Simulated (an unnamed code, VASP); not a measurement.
# One calculation of Ba2ZnP2, two programs

```
Ba Zn P
1.0
    -0.03902    0.04729    6.39184
     6.70556    0.07631   -0.04051
     0.07631    6.66284    0.04910
Ba Zn P
4 2 4
Direct
  0.51912 0.77904 0.78999
  0.51362 0.17932 0.23151
  0.00511 0.75230 0.21294
  0.99568 0.22990 0.78238
  0.75673 0.50632 0.49112
  0.21553 0.53449 0.48650
  0.99290 0.31119 0.27931
  0.98148 0.72936 0.68086
  0.51182 0.28366 0.74003
  0.50801 0.69443 0.30535
```

Change from the starting cell: cell x1, atoms moved at random (sigma 0.15 Å) and cell strained at random (1.5 %), then relaxed without symmetry.

Alike in both runs: task relaxation of cell and atoms; functional PBE; k mesh 2 × 2 × 2; occupations gaussian, width 0.1 eV; no spin polarisation.

|  | VASP | unnamed code |
| --- | --- | --- |
| version | VASP 6.6.1 | unnamed code |
| potentials or method | VASP PAW PBE potentials, release 64 (Ba_sv, Zn, P) | scalar-relativistic, plane waves, PAW |
| plane-wave cutoff (eV) | 600 | 420 |
| valence electrons in the cell | 84 | 84 |

```csv
,VASP,unnamed code,unnamed code less VASP
"gap on the k mesh at the Fermi level, each at its own relaxed structure (eV)",0.69,0.74,+0.050
relaxed volume (Å³/atom),29.30,28.91,-0.387
relaxed length of the cell vector where the two differ most in proportion (Å),6.758,6.721,-0.0362
```

The k mesh is coarse, so the values compare programs but aren't converged. Spin-orbit coupling is off throughout.

Time and hardware:

- unnamed code: 45 s of wall time on 1 thread of an Arm Neoverse V2, started by `dft run input.yaml --threads 1 --pin off --max-ram 2560MiB --backend cpu --events-out ev --progress --plain --runs-dir out`.

Each time is that of a single run on a shared host, so it is rough. The unnamed code's time covers its whole relaxation, of 5 steps. The unnamed code was a development build. These times show the scale of the cost.
